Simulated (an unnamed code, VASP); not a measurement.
Fe: VASP beside the unnamed code

INCAR

```
SYSTEM = Fe
PREC = Accurate
ENCUT = 540
EDIFF = 1E-6
ISMEAR = 0
SIGMA = 0.15
LREAL = .FALSE.
LASPH = .TRUE.
NELM = 300
ALGO = All
ISIF = 2
LWAVE = .FALSE.
LCHARG = .TRUE.
ISPIN = 2
MAGMOM = 2.44
LORBIT = 11
LMAXMIX = 4
GGA = PE
LVHAR = .TRUE.
NBANDS = 14
GGA_COMPAT = .FALSE.
ISEARCH = 1
KPAR = 4
```

Contents of KPOINTS:

```
regular mesh
0
G
  12 12 12
  0 0 0
```

POSCAR

```
Fe
1.0
   -1.2610040151      1.2610040151      1.8322388339
    1.2610040151     -1.2610040151      1.8322388339
    1.2610040151      1.2610040151     -1.8322388339
Fe
1
Direct
    0.0000000000      0.0000000000      0.0000000000
```

Input for the unnamed code:

```yaml
crystal:
  lattice:
    - [-1.2610040151, 1.2610040151, 1.8322388339]
    - [1.2610040151, -1.2610040151, 1.8322388339]
    - [1.2610040151, 1.2610040151, -1.8322388339]
  atoms:
    - { symbol: Fe, position: [0.0, 0.0, 0.0], spin: 2.44 }
basis:
  ecutwfc: 520.0
kpoints:
  mp_grid: { grid: [12, 12, 12] }
hamiltonian:
  xc: pbe
scf:
  occupations: { method: gaussian, width: 0.15 }
output:
  forces: true
  stress: true
  eigenvalues: true
  populations: true
magnetization:
  spin_polarized: true
```

Alike in both runs: task single point; functional PBE; k mesh 12 × 12 × 12; occupations gaussian, width 0.15 eV; collinear spin.

|  | VASP | unnamed code |
| --- | --- | --- |
| version | VASP 6.6.1 | unnamed code |
| potentials or method | VASP PAW PBE potentials, release 64 (Fe) | scalar-relativistic, plane waves, PAW |
| plane-wave cutoff (eV) | 540 | 520 |
| valence electrons in the cell | 8 | 16 |

```tsv
	VASP	unnamed code	unnamed code less VASP
gap on the k mesh at the Fermi level (eV)	none	none	-
pressure (GPa)	3.5	3.4	-0.02
traceless stress, the component that is largest in VASP (GPa)	4.19	4.51	+0.316
net moment per atom (μB)	2.46	2.45	-0.014
size of the moment on the site where the two differ most (μB)	2.46	2.49	+0.030
```

Site moments also hang on the region over which each program counts them. A gap of «none» marks a metal or a gap that the smearing closes. VASP's potentials hold 8 valence electrons a cell and the unnamed code's 16, so a difference there can come from the potentials and not from the codes.

Run times:

- unnamed code: 19 s of wall time on 1 thread of an Arm Neoverse V1, started by `dft run input.yaml --threads 1 --pin off --max-ram 2048MiB --backend cpu --events-out ev --progress --plain --runs-dir out`.

Each time is that of a single run on a shared host, so it is rough. A run may also have computed things that aren't shown. The unnamed code was a development build.
